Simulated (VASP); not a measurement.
# Cr (Im-3m) in VASP: notebook

Runs on Cr. Level: PBE. Tasks: relaxation of cell and atoms.

Everything below comes from runs of VASP 6.6.1. Logs are shortened: lines on timing, memory, paths and dates and some standing lists are left out, and cuts for length are marked.

## 1. The cell of the first run

It takes space group Im-3m (No. 229, cubic). The conventional cell has a = 2.846 Å, b = 2.846 Å, c = 2.846 Å, α = 90.00°, β = 90.00°, γ = 90.00°. Within 3.3 Å of Cr (site symmetry m-3m) lie 14 Cr at 2.46 to 2.85 Å.

## 2. Relaxation of cell and atoms, PBE

INCAR

```
SYSTEM = Cr
ALGO     = Normal         ! electronic algorithm
EDIFF    = 1E-6           ! SCF threshold, eV
EDIFFG   = -0.01          ! ionic threshold
ENCUT    = 600            ! plane-wave cutoff, eV
GGA      = PE             ! functional
IBRION   = 2              ! ionic algorithm
ISIF     = 3              ! what is computed and relaxed
ISMEAR   = 0              ! smearing method
LASPH    = .True.         ! aspherical terms in the spheres
LCHARG   = .False.        ! write CHGCAR
LREAL    = .False.        ! projectors in reciprocal space
LWAVE    = .False.        ! write WAVECAR
NELM     = 100            ! most SCF steps
NSW      = 100            ! ionic steps
PREC     = Accurate       ! precision mode
SIGMA    = 0.1            ! smearing width, eV
```

KPOINTS

```
k-points
0
Gamma
  28 28 28
  0 0 0
```

POSCAR

```
Cr
1.0
   -1.4227757737      1.4227757737      1.4227757737
    1.4227757737     -1.4227757737      1.4227757737
    1.4227757737      1.4227757737     -1.4227757737
Cr
1
Direct
    0.0000000000      0.0000000000      0.0000000000
```

Potentials or basis: VASP PAW PBE potentials, release 64 (Cr_pv).

Command:

```console
$ cat potpaw_PBE.64/Cr_pv/POTCAR > POTCAR
$ mpirun -np 1 vasp_std > vasp.out
```

OUTCAR:

```text
SYSTEM = Cr
   EDIFF = 1E-6
   EDIFFG = -0.01
   ENCUT = 600
   GGA = PE
   IBRION = 2
   ISIF = 3
   ISMEAR = 0
   LASPH = .True.
   LREAL = .False.
   NELM = 100
   NSW = 100
   PREC = Accurate

 ion  position               nearest neighbor table
   1  0.000  0.000  0.000-

  LATTYP: Found a body centered cubic cell.
 ALAT       =     2.8455515474

  Lattice vectors:

 A1 = (  -1.4227757737,   1.4227757737,   1.4227757737)
 A2 = (   1.4227757737,  -1.4227757737,   1.4227757737)
 A3 = (   1.4227757737,   1.4227757737,  -1.4227757737)

Analysis of symmetry for initial positions (statically):
=====================================================================
 Subroutine PRICEL returns:
 Original cell was already a primitive cell.

 Routine SETGRP: Setting up the symmetry group for a
 body centered cubic supercell.

 Subroutine GETGRP returns: Found 48 space group operations
 (whereof 48 operations were pure point group operations)
 out of a pool of 48 trial point group operations.

The static configuration has the point symmetry O_h .

Analysis of symmetry for dynamics (positions and initial velocities):
=====================================================================
 Subroutine PRICEL returns:
 Original cell was already a primitive cell.

 Routine SETGRP: Setting up the symmetry group for a
 body centered cubic supercell.

 Subroutine GETGRP returns: Found 48 space group operations
 (whereof 48 operations were pure point group operations)
 out of a pool of 48 trial point group operations.

The dynamic configuration has the point symmetry O_h .

 Subroutine INISYM returns: Found 48 space group operations
 (whereof 48 operations are pure point group operations),
 and found     1 'primitive' translations

----------------------------------------------------------------------------------------

                                     Primitive cell

  volume of cell :      11.5204

  direct lattice vectors                    reciprocal lattice vectors
    -1.422775774  1.422775774  1.422775774     0.000000000  0.351425720  0.351425720
     1.422775774 -1.422775774  1.422775774     0.351425720  0.000000000  0.351425720
     1.422775774  1.422775774 -1.422775774     0.351425720  0.351425720  0.000000000

  length of vectors
     2.464319928  2.464319928  2.464319928     0.496991019  0.496991019  0.496991019

  position of ions in fractional coordinates (direct lattice)
     0.000000000  0.000000000  0.000000000

  ion indices of the primitive-cell ions
   primitive index   ion index
                 1           1

----------------------------------------------------------------------------------------

 KPOINTS: k-points

Automatic generation of k-mesh.
 Grid dimensions read from file:
 generate k-points for:   28   28   28

 Generating k-lattice:

  Cartesian coordinates                     Fractional coordinates (reciprocal lattice)
     0.000000000  0.012550919  0.012550919     0.035714286  0.000000000  0.000000000
     0.012550919  0.000000000  0.012550919     0.000000000  0.035714286  0.000000000
     0.012550919  0.012550919  0.000000000     0.000000000  0.000000000  0.035714286

  Length of vectors
     0.017749679  0.017749679  0.017749679

  Shift w.r.t. Gamma in fractional coordinates (k-lattice)
     0.000000000  0.000000000  0.000000000

 Subroutine IBZKPT returns following result:
 ===========================================

 Found    624 irreducible k-points:

 Following reciprocal coordinates:
            Coordinates               Weight
  0.000000  0.000000  0.000000      1.000000
  0.035714  0.000000  0.000000     12.000000
  0.071429  0.000000  0.000000     12.000000
  0.107143  0.000000  0.000000     12.000000
  0.142857  0.000000  0.000000     12.000000
  0.178571  0.000000  0.000000     12.000000
[... 16 lines left out ...]
  0.285714  0.035714  0.000000     48.000000
  0.321429  0.035714  0.000000     48.000000
 [... further k-points ...]
   k-points           NKPTS =    624   k-points in BZ     NKDIM =    624   number of bands    NBANDS=     10
   number of dos      NEDOS =    301   number of ions     NIONS =      1
   total plane-waves  NPLWV =   8000
   dimension x,y,z NGX =    20 NGY =   20 NGZ =   20
   dimension x,y,z NGXF=    40 NGYF=   40 NGZF=   40
   ions per type =               1
   NGX,Y,Z   is equivalent  to a cutoff of  13.49, 13.49, 13.49 a.u.
   NGXF,Y,Z  is equivalent  to a cutoff of  26.98, 26.98, 26.98 a.u.
 SYSTEM =  Cr
   PREC   = accura    normal or accurate (medium, high low for compatibility)
   ISTART =      0    job   : 0-new  1-cont  2-samecut
   ICHARG =      2    charge: 1-file 2-atom 10-const
   ISPIN  =      1    spin polarized calculation?
   LNONCOLLINEAR =      F non collinear calculations
   LSORBIT =      F    spin-orbit coupling
   LASPH  =      T    aspherical Exc in radial PAW
   ENCUT  =  600.0 eV  44.10 Ry    6.64 a.u.   4.92  4.92  4.92*2*pi/ulx,y,z
   NELM   =    100;   NELMIN=  2; NELMDL= -5     # of ELM steps
   EDIFF  = 0.1E-05   stopping-criterion for ELM
   LREAL  =      F    real-space projection
   EDIFFG = -.1E-01   stopping-criterion for IOM
   NSW    =    100    number of steps for IOM
   IBRION =      2    ionic relax: 0-MD 1-quasi-New 2-CG
   NFREE  =      1    steps in history (QN), initial steepest desc. (CG)
   ISIF   =      3    stress and relaxation
   ISYM   =      2    0-nonsym 1-usesym 2-fastsym
   POTIM  = 0.5000    time-step for ionic-motion
   TEBEG  =    0.0;   TEEND  =   0.0 temperature during run
   PSTRESS=    0.0 pullay stress
   NELECT =      12.0000    total number of electrons
   NUPDOWN=      -1.0000    fix difference up-down
   EMIN   =  10.00;   EMAX   =-10.00  energy-range for DOS
   EFERMI =   0.00;   METHOD = LEGACY
   ISMEAR =     0;   SIGMA  =   0.10  broadening in eV -4-tet -1-fermi 0-gaus
   EFERMI_NEDOS =   21; number of points for ismear=-14 and -15
   IALGO  =     38    algorithm
   IMIX   =      4    mixing-type and parameters
     AMIX     =   0.40;   BMIX     =  1.00
     AMIX_MAG =   1.60;   BMIX_MAG =  1.00
  volume/ion in A,a.u.               =      11.52        77.74
  Fermi-wavevector in a.u.,A,eV,Ry     =   1.659506  3.136011 37.469896  2.753960
  Thomas-Fermi vector in A             =   2.746903
   LORBIT       =      0    0 simple, 1 ext, 2 COOP (PROOUT), +10 PAW based schemes
   GGA     = PE    functional components
   LHFCALC =     F    Hartree Fock is set to
   AEXX    =    0.0000 exact exchange contribution
   IVDW    =     0    specifies the selected vdW correction
   LEPSILON=     F    determine dielectric tensor
   LRPA    =     F    only Hartree local field effects (RPA)
 conjugate gradient relaxation of ions
 non-spin polarized calculation
 Gauss-broadening in eV      SIGMA  =   0.10
  energy-cutoff  :      600.00
  volume of cell :       11.52
 maximum number of plane-waves:       402
   NGX =  9   NGY =  9   NGZ =  9

 number of electron      11.9999996 magnetization

 Free energy of the ion-electron system (eV)
  ---------------------------------------------------
  ext. energy  EPLUGINS =         0.00000000
  ---------------------------------------------------
  free energy    TOTEN  =        -9.51773861 eV

  energy without entropy =       -9.51457977  energy(sigma->0) =       -9.51615919

 E-fermi :  11.0375     XC(G=0): -13.6895

 val. band max:       11.0230292369   @ k =  -0.4286   0.4643   0.0357
 cond. band min:      11.0377163601   @ k =   0.5000   0.5000   0.2857
 fundamental gap:      0.0146871232
 Fermi energy:        11.0374933155

 k-point     1 :       0.0000    0.0000    0.0000
  band No.  band energies     occupation
      1     -31.7159      2.00000
      2     -31.7159      2.00000
      3     -31.7159      2.00000
      4       3.1436      2.00000
      5      10.0933      2.00000
      6      10.0933      2.00000
      7      10.0933      2.00000
      8      12.1537      0.00000
      9      12.1537      0.00000
     10      18.1149      0.00000

 k-point     2 :       0.0357    0.0000    0.0000
  band No.  band energies     occupation
      1     -31.7280      2.00000
      2     -31.7196      2.00000
      3     -31.7160      2.00000
      4       3.2001      2.00000
      5      10.0712      2.00000
      6      10.0901      2.00000
      7      10.1315      2.00000
      8      12.1281      0.00000
      9      12.1552      0.00000
     10      18.1149      0.00000

 k-point     3 :       0.0714    0.0000    0.0000
  band No.  band energies     occupation
      1     -31.7637      2.00000
      2     -31.7305      2.00000
      3     -31.7162      2.00000
      4       3.3677      2.00000
      5      10.0067      2.00000
      6      10.0779      2.00000
      7      10.2452      2.00000
      8      12.0583      0.00000
      9      12.1599      0.00000
     10      18.1149      0.00000

 k-point     4 :       0.1071    0.0000    0.0000
  band No.  band energies     occupation
      1     -31.8209      2.00000
      2     -31.7481      2.00000
      3     -31.7165      2.00000
      4       3.6405      2.00000
      5       9.9041      2.00000
      6      10.0492      2.00000
      7      10.4312      2.00000
      8      11.9641      0.00000
      9      12.1688      0.00000
     10      18.1149      0.00000
[... 222 lines left out ...]
 k-point    22 :       0.2500    0.0357    0.0000
  band No.  band energies     occupation
      1     -32.2422      2.00000
      2     -31.8791      2.00000
      3     -31.7239      2.00000
      4       5.7266      2.00000
      5       9.1861      2.00000
      6       9.7438      2.00000
      7      11.8210      0.00000
      8      12.0185      0.00000
      9      12.3097      0.00000
     10      18.1141      0.00000

 k-point    23 :       0.2857    0.0357    0.0000
  band No.  band energies     occupation
      1     -32.3402      2.00000
      2     -31.9114      2.00000
      3     -31.7246      2.00000
      4       6.1367      2.00000
      5       9.0231      2.00000
      6       9.8568      2.00000
      7      11.8960      0.00000
      8      12.3508      0.00000
      9      12.4469      0.00000
     10      18.1138      0.00000

 k-point    24 :       0.3214    0.0357    0.0000
  band No.  band energies     occupation
      1     -32.4299      2.00000
      2     -31.9411      2.00000
      3     -31.7253      2.00000
      4       6.4144      2.00000
      5       8.8763      2.00000
      6      10.1451      2.00000
      7      11.9824      0.00000
      8      12.3999      0.00000
      9      12.8646      0.00000
     10      18.1132      0.00000

 [... further k-points ...]
[... 5 lines left out ...]
  --------------------------------------------------------------------------------------
  -------------------------------------------------------------------------------------
  Total        0.0079330      0.0079330      0.0079330     -0.0000000      0.0000000     -0.0000000
  in kB        1.1032606      1.1032606      1.1032606     -0.0000000      0.0000000     -0.0000000
  external PRESSURE =       1.1032606 kB  Pullay stress =       0.0000000 kB

 VOLUME and BASIS-vectors are now :
 -----------------------------------------------------------------------------
  energy-cutoff  :      600.00
  volume of cell :       11.52
      direct lattice vectors                 reciprocal lattice vectors
    -1.422775774  1.422775774  1.422775774     0.000000000  0.351425720  0.351425720
     1.422775774 -1.422775774  1.422775774     0.351425720  0.000000000  0.351425720
     1.422775774  1.422775774 -1.422775774     0.351425720  0.351425720  0.000000000

 POSITION                                       TOTAL-FORCE (eV/Angst)
 -----------------------------------------------------------------------------------
      0.00000      0.00000      0.00000         0.000000     -0.000000     -0.000000
 -----------------------------------------------------------------------------------
    total drift:                                0.000000      0.000000      0.000000

  FREE ENERGIE OF THE ION-ELECTRON SYSTEM (eV)
  ---------------------------------------------------
  free  energy   TOTEN  =        -9.5177386081 eV

  energy  without entropy=       -9.5145797705  energy(sigma->0) =       -9.51615919

 reached required accuracy - stopping structural energy minimisation
```

Run time: 65 s. Hardware: 1 thread of Intel Xeon Platinum 8375C at 2.90GHz (Ice Lake), shared host; peak memory 0.2 GiB.

Results:

| Item | Value |
| --- | --- |
| Free energy | -9.5177 eV |
| Pressure after relaxing | 0.1 GPa |
| Band gap on the k mesh | zero (band 6 reaches 13.46 eV, above the bottom of band 7 at 10.09 eV) |

Final structure:
```cif
data_structure
_symmetry_space_group_name_H-M 'P 1'
_symmetry_Int_Tables_number 1
_cell_length_a 2.4643
_cell_length_b 2.4643
_cell_length_c 2.4643
_cell_angle_alpha 109.471
_cell_angle_beta 109.471
_cell_angle_gamma 109.471
_cell_volume 11.52
loop_
_atom_site_label
_atom_site_type_symbol
_atom_site_fract_x
_atom_site_fract_y
_atom_site_fract_z
_atom_site_occupancy
Cr1 Cr 0.00000 0.00000 0.00000 1
```

Caveat: the relaxation stopped at its first step, so nothing moved; the run has no spin polarisation.

## 3. Relaxation of cell and atoms, PBE

This run uses another cell than the first one, of 11.55 Å³/atom, 1.003 times its volume.

INCAR

```
PREC = Accurate
ENCUT = 600
EDIFF = 1E-6
ISMEAR = 0
SIGMA = 0.1
LREAL = F
LASPH = T
NELM = 60
ALGO = Fast
ISIF = 3
LWAVE = F
LCHARG = F
GGA = PE
IBRION = 2
NSW = 100
EDIFFG = -0.01
```

KPOINTS

```
regular mesh
0
Gamma
  26 26 26
```

POSCAR

```
Cr
1.0
   -1.4240103897      1.4240103897      1.4240103897
    1.4240103897     -1.4240103897      1.4240103897
    1.4240103897      1.4240103897     -1.4240103897
Cr
1
Direct
    0.0000000000      0.0000000000      0.0000000000
```

Potentials or basis: VASP PAW PBE potentials, release 64 (Cr_pv).

Command:

```console
$ cat potpaw_PBE.64/Cr_pv/POTCAR > POTCAR
$ mpirun -np 1 vasp_std > vasp.out
```

It took 2.9 min on 1 thread of Intel Xeon 8259CL, shared host; peak memory 0.19 GiB.

The run converged. Its results:

- Free energy: -9.5167 eV
- Relaxed volume: 11.53 Å³/atom
- Relaxed cell: a = 2.465 Å, b = 2.465 Å, c = 2.465 Å, α = 109.47°, β = 109.47°, γ = 109.47°
- Space group after relaxing (to 0.05 Å): Im-3m (No. 229)
- Energy gained by relaxing: 0.0 meV/atom
- Ionic steps: 3
- Pressure after relaxing: 0.0 GPa
- Band gap on the k mesh: zero (band 6 reaches 13.45 eV, above the bottom of band 7 at 10.09 eV)

Final structure:
```
CELL_PARAMETERS angstrom
-1.42300 1.42300 1.42300
1.42300 -1.42300 1.42300
1.42300 1.42300 -1.42300
ATOMIC_POSITIONS crystal
Cr 0.00000 0.00000 0.00000
```

Levels at points of the mesh, in eV from the Fermi level:
```tsv
k point	band 4	band 5	band 6	band 7	band 8	band 9
(0.00, 0.00, 0.00)	-7.86	-0.91	-0.91	-0.91	1.15	1.15
(0.50, 0.00, 0.00)	-4.44	-2.46	1.13	1.15	1.49	2.85
(0.50, 0.50, 0.50)	-4.32	-4.32	2.45	2.45	2.45	7.11
```

Caveat: the run has no spin polarisation. Spin polarisation is off, so any magnetic state and its effect on volume and gap are missing.

## 4. Relaxation of cell and atoms, PBE

This run uses another cell than the first one, of 11.55 Å³/atom, 1.002 times its volume.

INCAR

```
SYSTEM = Cr
PREC = Accurate
ENCUT = 600
EDIFF = 1E-6
ISMEAR = 0
SIGMA = 0.1
LREAL = .False.
LASPH = .True.
NELM = 60
ALGO = Fast
ISIF = 3
LWAVE = .False.
LCHARG = .False.
GGA = PE
IBRION = 2
NSW = 100
EDIFFG = -0.01
```

KPOINTS

```
regular mesh
0
Gamma
  28 28 28
  0 0 0
```

POSCAR

```
Cr
1.0
   -1.4239059873      1.4239059873      1.4239059873
    1.4239059873     -1.4239059873      1.4239059873
    1.4239059873      1.4239059873     -1.4239059873
Cr
1
Direct
    0.0000000000      0.0000000000      0.0000000000
```

Command:

```console
$ cat potpaw_PBE.64/Cr_pv/POTCAR > POTCAR
$ mpirun -np 1 vasp_std > vasp.out
```

Wall time 1.8 min (1 thread of AMD EPYC 9R45 (Zen 5), shared host); peak memory 0.18 GiB.

The run converged. Its results:

| Property | Result |
| --- | --- |
| Free energy | -9.5178 eV |
| Relaxed volume | 11.53 Å³/atom |
| Relaxed cell | a = 2.465 Å, b = 2.465 Å, c = 2.465 Å, α = 109.47°, β = 109.47°, γ = 109.47° |
| Space group after relaxing (to 0.05 Å) | Im-3m (No. 229) |
| Energy gained by relaxing | 0.0 meV/atom |
| Ionic steps | 4 |
| Pressure after relaxing | -0.1 GPa |
| Band gap on the k mesh | zero (band 6 reaches 13.44 eV, above the bottom of band 7 at 10.08 eV) |

Final structure:
```
Cr
1.0
    -1.42324    1.42324    1.42324
     1.42324   -1.42324    1.42324
     1.42324    1.42324   -1.42324
Cr
1
Direct
  0.00000 0.00000 0.00000
```

Levels at points of the mesh, in eV from the Fermi level:
```
           k point  band 3  band 4  band 5  band 6  band 7  band 8  band 9  band 10
(0.00, 0.00, 0.00)  -42.75   -7.89   -0.94   -0.94   -0.94    1.12    1.12     7.08
(0.50, 0.00, 0.00)  -42.76   -4.47   -2.49    1.09    1.11    1.46    2.81     7.07
(0.50, 0.50, 0.50)  -43.39   -4.35   -4.35    2.42    2.42    2.42    7.07    10.60
```

Caveat: the run has no spin polarisation.

## 5. Summary

```csv
cell,k mesh,gap on the mesh (eV),pressure (GPa),relaxed volume (Å³/atom)
"relaxed from a = 2.464 Å, angles 109.5°, 1 atom",28 × 28 × 28,none,0.1,-
"relaxed from a = 2.466 Å, angles 109.5°, 1 atom",26 × 26 × 26,none,0.0,11.53
"relaxed from a = 2.466 Å, angles 109.5°, 1 atom",28 × 28 × 28,none,-0.1,11.53
```

Alike in all rows: task relaxation of cell and atoms; level PBE; potentials or basis VASP PAW PBE potentials, release 64 (Cr_pv); no spin polarisation; cutoff (eV) 600; smearing gaussian 0.1 eV.

Caveats: the run has no spin polarisation; the relaxation stopped at its first step, so nothing moved (some runs).

Total energies depend on the potentials used, so only differences within one code and one set of settings carry meaning.
